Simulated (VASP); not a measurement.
# Mg5O (P6/mmm) in VASP: notebook

Runs on Mg5O. Level: PBE. Tasks: single point, relaxation of cell and atoms.

All numbers are computed with VASP 6.6.1; they aren't measurements. Logs are shortened: lines on timing, memory, paths and dates and some standing lists are left out, and cuts for length are marked.

### 1 The cell of the first run

It takes space group P6/mmm (No. 191, hexagonal). Conventional cell: a = 4.490 Å, b = 4.490 Å, c = 6.314 Å, α = 90.00°, β = 90.00°, γ = 120.00°. Mg (site symmetry 6mm) has 1 O at 1.97 Å and 1 Mg at 2.38 Å within 2.6 Å. Mg (site symmetry mmm) has 8 Mg at 2.25 to 2.98 Å and 2 O at 2.25 Å within 3.0 Å. O (site symmetry 6/mmm) has 8 Mg at 1.97 to 2.25 Å within 2.6 Å.

The cell was generated, and may not be a known phase.

### 2 Single point, PBE

Input file INCAR:

```
ALGO = Normal ; EDIFF = 1E-6
ENCUT = 520 ; GGA = PE
ISIF = 2 ; ISMEAR = 0
LASPH = True ; LCHARG = False
LREAL = False ; LWAVE = False
NBANDS = 17 ; NELM = 100
PREC = Accurate ; SIGMA = 0.1
```

Input file KPOINTS:

```
k-points
0
Gamma
  6 6 4
```

Input file POSCAR:

```
Mg5O
1.0
    4.4903803100      0.0000000000      0.0000000000
   -2.2451901600      3.8887834200      0.0000000000
    0.0000000000      0.0000000000      6.3144456200
Mg O
5 1
Direct
    0.0000000000      0.0000000000      0.6886896600
    0.0000000000      0.0000000000      0.3113103400
    0.5000000000      0.0000000000      0.0000000000
    0.0000000000      0.5000000000      0.0000000000
    0.5000000000      0.5000000000      0.0000000000
    0.0000000000      0.0000000000      0.0000000000
```

Potentials or basis: VASP PAW PBE potentials, release 64 (Mg, O).

Launch:

```sh
$ cat potpaw_PBE.64/Mg/POTCAR potpaw_PBE.64/O/POTCAR > POTCAR
$ mpirun -np 1 vasp_std > vasp.out
```

OUTCAR:

```text
EDIFF = 1E-6
   ENCUT = 520
   GGA = PE
   ISIF = 2
   ISMEAR = 0
   LASPH = True
   LREAL = False
   NELM = 100
   PREC = Accurate

 ion  position               nearest neighbor table
   1  0.000  0.000  0.689-   6 1.97   2 2.38   5 2.98   5 2.98   3 2.98   3 2.98   4 2.98   4 2.98

   2  0.000  0.000  0.311-   6 1.97   1 2.38   5 2.98   5 2.98   3 2.98   3 2.98   4 2.98   4 2.98

   3  0.500  0.000  0.000-   4 2.25   4 2.25   6 2.25   6 2.25   5 2.25   5 2.25   1 2.98   2 2.98
                             1 2.98   2 2.98
   4  0.000  0.500  0.000-   3 2.25   3 2.25   5 2.25   5 2.25   6 2.25   6 2.25   2 2.98   2 2.98
                             1 2.98   1 2.98
   5  0.500  0.500  0.000-   6 2.25   6 2.25   4 2.25   4 2.25   3 2.25   3 2.25   1 2.98   1 2.98
                             2 2.98   2 2.98
   6  0.000  0.000  0.000-   1 1.97   2 1.97   5 2.25   5 2.25   3 2.25   3 2.25   4 2.25   4 2.25

  LATTYP: Found a hexagonal cell.
 ALAT       =     4.4903803100
 C/A-ratio  =     1.4062162187

  Lattice vectors:

 A1 = (   4.4903803100,   0.0000000000,   0.0000000000)
 A2 = (  -2.2451901600,   3.8887834200,   0.0000000000)
 A3 = (   0.0000000000,   0.0000000000,   6.3144456200)

Analysis of symmetry for initial positions (statically):
=====================================================================
 Subroutine PRICEL returns:
 Original cell was already a primitive cell.

 Routine SETGRP: Setting up the symmetry group for a
 hexagonal supercell.

 Subroutine GETGRP returns: Found 24 space group operations
 (whereof 24 operations were pure point group operations)
 out of a pool of 24 trial point group operations.

The static configuration has the point symmetry D_6h.

Analysis of symmetry for dynamics (positions and initial velocities):
=====================================================================
 Subroutine PRICEL returns:
 Original cell was already a primitive cell.

 Routine SETGRP: Setting up the symmetry group for a
 hexagonal supercell.

 Subroutine GETGRP returns: Found 24 space group operations
 (whereof 24 operations were pure point group operations)
 out of a pool of 24 trial point group operations.

The dynamic configuration has the point symmetry D_6h.

 Subroutine INISYM returns: Found 24 space group operations
 (whereof 24 operations are pure point group operations),
[... 101 lines left out ...]
   LREAL  =      F    real-space projection
   EDIFFG = 0.1E-04   stopping-criterion for IOM
   NSW    =      0    number of steps for IOM
   IBRION =     -1    ionic relax: 0-MD 1-quasi-New 2-CG
   NFREE  =      0    steps in history (QN), initial steepest desc. (CG)
   ISIF   =      2    stress and relaxation
   ISYM   =      2    0-nonsym 1-usesym 2-fastsym
   POTIM  = 0.5000    time-step for ionic-motion
   TEBEG  =    0.0;   TEEND  =   0.0 temperature during run
   PSTRESS=    0.0 pullay stress
   NELECT =      16.0000    total number of electrons
   NUPDOWN=      -1.0000    fix difference up-down
   EMIN   =  10.00;   EMAX   =-10.00  energy-range for DOS
   EFERMI =   0.00;   METHOD = LEGACY
   ISMEAR =     0;   SIGMA  =   0.10  broadening in eV -4-tet -1-fermi 0-gaus
   EFERMI_NEDOS =   21; number of points for ismear=-14 and -15
   IALGO  =     38    algorithm
   IMIX   =      4    mixing-type and parameters
     AMIX     =   0.40;   BMIX     =  1.00
     AMIX_MAG =   1.60;   BMIX_MAG =  1.00
  volume/ion in A,a.u.               =      18.38       124.02
  Fermi-wavevector in a.u.,A,eV,Ry     =   0.860275  1.625685 10.069313  0.740074
  Thomas-Fermi vector in A             =   1.977756
   LORBIT       =      0    0 simple, 1 ext, 2 COOP (PROOUT), +10 PAW based schemes
   GGA     = PE    functional components
   LHFCALC =     F    Hartree Fock is set to
   AEXX    =    0.0000 exact exchange contribution
   IVDW    =     0    specifies the selected vdW correction
   LEPSILON=     F    determine dielectric tensor
   LRPA    =     F    only Hartree local field effects (RPA)
 non-spin polarized calculation
 Gauss-broadening in eV      SIGMA  =   0.10
  energy-cutoff  :      520.00
  volume of cell :      110.26
 maximum number of plane-waves:      2999
 NGX is ok and might be reduce to    36

 number of electron      16.0000004 magnetization

 Free energy of the ion-electron system (eV)
  ---------------------------------------------------
  ext. energy  EPLUGINS =         0.00000000
  ---------------------------------------------------
  free energy    TOTEN  =        -7.89337964 eV

  energy without entropy =       -7.88532375  energy(sigma->0) =       -7.88935169

 E-fermi :   3.2709     XC(G=0):  -8.6291

 val. band max:        3.2514151258   @ k =   0.1667   0.1667   0.5000
 cond. band min:       3.3487928048   @ k =   0.3333   0.1667   0.5000
 fundamental gap:      0.0973776791
 Fermi energy:         3.2708999442

 k-point     1 :       0.0000    0.0000    0.0000
  band No.  band energies     occupation
      1     -17.8132      2.00000
      2      -4.2016      2.00000
      3      -3.8153      2.00000
      4      -3.8153      2.00000
      5      -2.8216      2.00000
      6       0.9758      2.00000
[... 397 lines left out ...]
      4      -4.0324      2.00000
      5       1.1095      2.00000
      6       1.1095      2.00000
[... 9 lines left out ...]
     16       9.8655      0.00000
     17      10.2742      0.00000

------------------------ aborting loop because EDIFF is reached ----------------------------------------

  FORCE on cell =-STRESS in cart. coord.  units (eV):
  Direction    XX          YY          ZZ          XY          YZ          ZX
  --------------------------------------------------------------------------------------
  -------------------------------------------------------------------------------------
  Total       24.5606803     24.5606803     12.8630509     -0.0000000      0.0000000      0.0000000
  in kB      356.8772513    356.8772511    186.9056632     -0.0000005      0.0000000      0.0000000
  external PRESSURE =     300.2200552 kB  Pullay stress =       0.0000000 kB

 VOLUME and BASIS-vectors are now :
 -----------------------------------------------------------------------------
  energy-cutoff  :      520.00
  volume of cell :      110.26
      direct lattice vectors                 reciprocal lattice vectors
     4.490380310  0.000000000  0.000000000     0.222698286  0.128574916  0.000000000
    -2.245190160  3.888783420  0.000000000     0.000000000  0.257149831  0.000000000
     0.000000000  0.000000000  6.314445620     0.000000000  0.000000000  0.158367030

 POSITION                                       TOTAL-FORCE (eV/Angst)
 -----------------------------------------------------------------------------------
      0.00000      0.00000      4.34869         0.000000     -0.000000      0.607896
      0.00000      0.00000      1.96575         0.000000      0.000000     -0.607896
      2.24519      0.00000      0.00000        -0.000000      0.000000      0.000000
     -1.12260      1.94439      0.00000        -0.000000      0.000000      0.000000
      1.12260      1.94439      0.00000        -0.000000      0.000000      0.000000
      0.00000      0.00000      0.00000        -0.000000      0.000000      0.000000
 -----------------------------------------------------------------------------------
    total drift:                               -0.000000     -0.000000     -0.000000

  FREE ENERGIE OF THE ION-ELECTRON SYSTEM (eV)
  ---------------------------------------------------
  free  energy   TOTEN  =        -7.8933796411 eV

  energy  without entropy=       -7.8853237462  energy(sigma->0) =       -7.88935169
```

OSZICAR:

```text
N       E                     dE             d eps       ncg     rms          rms(c)
DAV:   1     0.540884662117E+02    0.54088E+02   -0.51775E+03   714   0.725E+02
DAV:   2    -0.398309825220E+01   -0.58072E+02   -0.50915E+02   944   0.128E+02
DAV:   3    -0.101532937907E+02   -0.61702E+01   -0.61068E+01   934   0.396E+01
DAV:   4    -0.102062912451E+02   -0.52997E-01   -0.52974E-01   865   0.436E+00
DAV:   5    -0.102067186981E+02   -0.42745E-03   -0.42744E-03   905   0.404E-01    0.821E+00
DAV:   6    -0.804991607211E+01    0.21568E+01   -0.77272E+00   762   0.189E+01    0.324E+00
DAV:   7    -0.793587147511E+01    0.11404E+00   -0.31176E-01   771   0.414E+00    0.164E+00
DAV:   8    -0.789716422659E+01    0.38707E-01   -0.10623E-01   834   0.217E+00    0.371E-01
DAV:   9    -0.789502918954E+01    0.21350E-02   -0.30312E-02   878   0.119E+00    0.303E-01
DAV:  10    -0.789343999627E+01    0.15892E-02   -0.92881E-03   910   0.732E-01    0.727E-02
DAV:  11    -0.789338640258E+01    0.53594E-04   -0.92071E-04   836   0.223E-01    0.194E-02
DAV:  12    -0.789337853113E+01    0.78714E-05   -0.54728E-05   828   0.544E-02    0.413E-03
DAV:  13    -0.789338028078E+01   -0.17496E-05   -0.10729E-05   803   0.184E-02    0.676E-03
DAV:  14    -0.789337964106E+01    0.63972E-06   -0.54192E-06   811   0.165E-02
   1 F= -.78933796E+01 E0= -.78893517E+01  d E =-.805589E-02
```

Run time: 20 s. Hardware: 1 thread of Intel Xeon 6975P-C (Granite Rapids), shared host; peak memory 0.24 GiB.

Results:

```yaml
Free_energy: -7.8934 eV
Pressure: 30.0 GPa
Largest_force: 0.608 eV/Å
Band_gap_on_the_k_mesh: zero (bands 8 and 9 overlap by 2.55 eV)
```

Forces in eV/Å, atoms in the order of the input:
```
Mg   0.000  0.000  0.608
Mg   0.000  0.000 -0.608
Mg   0.000  0.000  0.000
Mg   0.000  0.000  0.000
Mg   0.000  0.000  0.000
O    0.000  0.000  0.000
```

Caveat: the stress differs along the axes, from 19 to 36 GPa.

### 3 Single point, PBE

This run uses another cell than the first one, of 31.09 Å³/atom.

Input file INCAR:

```
SYSTEM = Mg5O
PREC = Accurate ; ENCUT = 520
EDIFF = 1E-7 ; ISMEAR = 0
SIGMA = 0.1 ; LREAL = .FALSE.
LASPH = .TRUE. ; NELM = 80
ALGO = Normal ; ISIF = 2
LWAVE = .FALSE. ; LCHARG = .FALSE.
GGA = PE ; NBANDS = 17
```

Input file KPOINTS:

```
Automatic mesh
0
G
  6 6 4
  0 0 0
```

Input file POSCAR:

```
Mg5O
1.0
    5.6546824018      0.0000000036      0.0000000000
   -2.8273412040      4.8970986085      0.0000000000
    0.0000000000      0.0000000000      6.7355900204
Mg O
5 1
Direct
    0.0000000000      0.0000000000      0.7127224167
    0.0000000000      0.0000000000      0.2872775833
    0.5000000000      0.0000000000      0.0000000000
    0.0000000000      0.5000000000      0.0000000000
    0.5000000000      0.5000000000      0.0000000000
    0.0000000000      0.0000000000      0.0000000000
```

Potentials or basis: VASP PAW PBE potentials, release 64 (Mg, O).

Launch:

```sh
$ cat potpaw_PBE.64/Mg/POTCAR potpaw_PBE.64/O/POTCAR > POTCAR
$ mpirun -np 1 vasp_std > vasp.out
```

Run time: 38 s. Hardware: 1 thread of Intel Xeon 6975P-C (Granite Rapids), shared host; peak memory 0.28 GiB.

It converged, with:

```yaml
Free_energy: -13.0612 eV
Pressure: 0.0 GPa
Largest_force: 0.015 eV/Å
Band_gap_on_the_k_mesh: zero (bands 8 and 9 overlap by 1.60 eV)
```

Forces in eV/Å, atoms in the order of the input:
```
Mg   0.000  0.000  0.015
Mg   0.000  0.000 -0.015
Mg   0.000  0.000  0.000
Mg   0.000  0.000  0.000
Mg   0.000  0.000  0.000
O    0.000  0.000  0.000
```

Stress tensor (GPa, compression positive):
```
 0.00  0.00  0.00
 0.00  0.00  0.00
 0.00  0.00 -0.11
```

Levels at points of the mesh, in eV from the Fermi level:
```
           k point  band 6  band 7  band 8  band 9  band 10  band 11
(0.00, 0.00, 0.00)   -1.65   -0.67   -0.39    1.02     1.02     2.14
(0.50, 0.00, 0.00)   -2.15   -1.50   -0.01    0.80     0.85     1.18
(0.00, 0.00, 0.50)   -2.34   -0.36    1.14    1.14     1.20     2.01
(0.50, 0.00, 0.50)   -2.06   -1.62   -0.86    0.09     1.23     1.35
```

### 4 Relaxation of cell and atoms, PBE

Input file INCAR:

```
SYSTEM = Mg5O
PREC     = Accurate       ! precision mode
ENCUT    = 600            ! plane-wave cutoff, eV
EDIFF    = 1E-6           ! SCF threshold, eV
ISMEAR   = 0              ! smearing method
SIGMA    = 0.1            ! smearing width, eV
LREAL    = .False.        ! projectors in reciprocal space
LASPH    = .True.         ! aspherical terms in the spheres
NELM     = 60             ! most SCF steps
ALGO     = Normal         ! electronic algorithm
ISIF     = 3              ! what is computed and relaxed
LWAVE    = .False.        ! write WAVECAR
LCHARG   = .False.        ! write CHGCAR
GGA      = PE             ! functional
IBRION   = 2              ! ionic algorithm
NSW      = 90             ! ionic steps
EDIFFG   = -0.04          ! ionic threshold
```

Input file KPOINTS:

```
Automatic mesh
0
Gamma
  6 6 4
  0 0 0
```

Input file POSCAR:

```
Mg5O
1.0
    4.4903803100      0.0000000000      0.0000000000
   -2.2451901600      3.8887834200      0.0000000000
    0.0000000000      0.0000000000      6.3144456200
Mg O
5 1
Direct
    0.0000000000      0.0000000000      0.6886896600
    0.0000000000      0.0000000000      0.3113103400
    0.5000000000      0.0000000000      0.0000000000
    0.0000000000      0.5000000000      0.0000000000
    0.5000000000      0.5000000000      0.0000000000
    0.0000000000      0.0000000000      0.0000000000
```

Launch:

```sh
$ cat potpaw_PBE.64/Mg/POTCAR potpaw_PBE.64/O/POTCAR > POTCAR
$ mpirun -np 1 vasp_std > vasp.out
```

Run time: 1.8 min. Hardware: 1 thread of Intel Xeon 6975P-C (Granite Rapids), shared host; peak memory 0.26 GiB.

Results (log left out):

- Free energy: -12.9955 eV
- Relaxed volume: 30.35 Å³/atom
- Relaxed cell: a = 5.591 Å, b = 5.591 Å, c = 6.728 Å, α = 90.00°, β = 90.00°, γ = 120.00°
- Space group after relaxing (to 0.1 Å): P6/mmm (No. 191)
- Energy gained by relaxing: 849.7 meV/atom
- Ionic steps: 9
- Pressure after relaxing: 0.1 GPa
- Largest force after relaxing: 0.010 eV/Å
- Band gap on the k mesh: zero (bands 8 and 9 overlap by 1.63 eV)

Forces on the atoms (eV/Å):
```
Mg   0.000  0.000 -0.010
Mg   0.000  0.000  0.010
Mg   0.000  0.000  0.000
Mg   0.000  0.000  0.000
Mg   0.000  0.000  0.000
O    0.000  0.000  0.000
```

Step by step:
| step | energy change (eV) | largest force (eV/Å) | pressure (GPa) | volume (Å³) |
| --- | --- | --- | --- | --- |
| 1 | 0.0000 | 0.6091 | 29.99 | 110.26 |
| 2 | -4.7668 | 1.4206 | 0.36 | 174.40 |
| 3 | -4.7637 | 1.4695 | -1.53 | 187.36 |
| 4 | -4.7854 | 1.4499 | -0.62 | 180.74 |
| 5 | -5.0294 | 0.7469 | -0.22 | 180.12 |
| 6 | -5.0927 | 0.1476 | 0.57 | 179.50 |
| 7 | -5.0941 | 0.0055 | 0.42 | 179.59 |
| 8 | -5.0941 | 0.0379 | 0.46 | 179.57 |
| 9 | -5.0984 | 0.0099 | 0.09 | 182.13 |

Final structure:
```cif
data_structure
_symmetry_space_group_name_H-M 'P 1'
_symmetry_Int_Tables_number 1
_cell_length_a 5.5908
_cell_length_b 5.5908
_cell_length_c 6.7283
_cell_angle_alpha 90.000
_cell_angle_beta 90.000
_cell_angle_gamma 120.000
_cell_volume 182.13
loop_
_atom_site_label
_atom_site_type_symbol
_atom_site_fract_x
_atom_site_fract_y
_atom_site_fract_z
_atom_site_occupancy
Mg1 Mg 0.00000 0.00000 0.71214 1
Mg2 Mg 0.00000 0.00000 0.28786 1
Mg3 Mg 0.50000 0.00000 0.00000 1
Mg4 Mg 0.00000 0.50000 0.00000 1
Mg5 Mg 0.50000 0.50000 0.00000 1
O1 O 0.00000 0.00000 0.00000 1
```

Levels at points of the mesh, in eV from the Fermi level:
| k point | band 4 | band 5 | band 6 | band 7 | band 8 | band 9 | band 10 | band 11 | band 12 |
| --- | --- | --- | --- | --- | --- | --- | --- | --- | --- |
| (0.00, 0.00, 0.00) | -4.66 | -4.66 | -1.66 | -0.70 | -0.36 | 1.11 | 1.11 | 2.23 | 2.23 |
| (0.50, 0.00, 0.00) | -4.79 | -3.24 | -2.15 | -1.48 | -0.05 | 0.80 | 0.93 | 1.24 | 1.51 |
| (0.00, 0.00, 0.50) | -4.65 | -4.65 | -2.37 | -0.33 | 1.22 | 1.23 | 1.23 | 2.03 | 2.22 |
| (0.50, 0.00, 0.50) | -4.78 | -2.91 | -2.05 | -1.62 | -0.89 | 0.14 | 1.33 | 1.38 | 1.72 |

Caveat: the volume moved by over 15 % at a fixed basis, so the end points are rough.

(Part 1 of 2 ends here.)

The gap in the log of VASP goes by the Fermi energy; the results here count the filled bands.